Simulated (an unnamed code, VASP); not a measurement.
**Two plane-wave programs on Ti2NbB3**

```
Ti Nb B
1.0
     3.22593    0.00000    0.00000
    -1.61297    2.79374    0.00000
     0.00000    0.00000    7.88080
Ti Nb B
2 1 3
Direct
  0.66667 0.33333 0.66387
  0.33333 0.66667 0.33613
  0.00000 0.00000 0.00000
  0.66667 0.33333 0.17001
  0.33333 0.66667 0.82999
  0.00000 0.00000 0.50000
```

Change from the starting cell: species swapped into the Eu2H3Br type (P-3m1, No. 164).

Alike in both runs: functional PBE; k mesh 12 × 12 × 6; occupations gaussian, width 0.1 eV; no spin polarisation.

The unnamed code relaxed the structure, and its values are those at the end. VASP's run is a single point on that final structure, the one shown.

|  | VASP | unnamed code |
| --- | --- | --- |
| version | VASP 6.6.1 | unnamed code |
| potentials or method | VASP PAW PBE potentials, release 64 (Ti_sv, Nb_sv, B) | scalar-relativistic, plane waves, PAW |
| plane-wave cutoff (eV) | 520 | 420 |
| valence electrons in the cell | 46 | 46 |

The unnamed code gave:

| Quantity | Value |
| --- | --- |
| gap on the k mesh at the Fermi level (eV) | none |
| pressure (GPa) | 0.0 |
| rms of the force components (eV/Å) | 0.001 |

Question: What did VASP give for the same quantities?

Answer: gap on the k mesh at the Fermi level (eV): none; pressure (GPa): -0.1; rms of the force components (eV/Å): 0.005.

A gap of «none» marks a metal or a gap that the smearing closes.

Run times:

- unnamed code: 59 s of wall time on 1 thread of an AMD EPYC 7R43 (Zen 3), started by `dft run input.yaml --threads 1 --pin off --max-ram 2560MiB --backend cpu --events-out ev --progress --plain --runs-dir out`.

Each run was timed once on a host shared with other jobs, which can slow it. The unnamed code's time covers its whole relaxation, of 4 steps. The unnamed code was a development build.
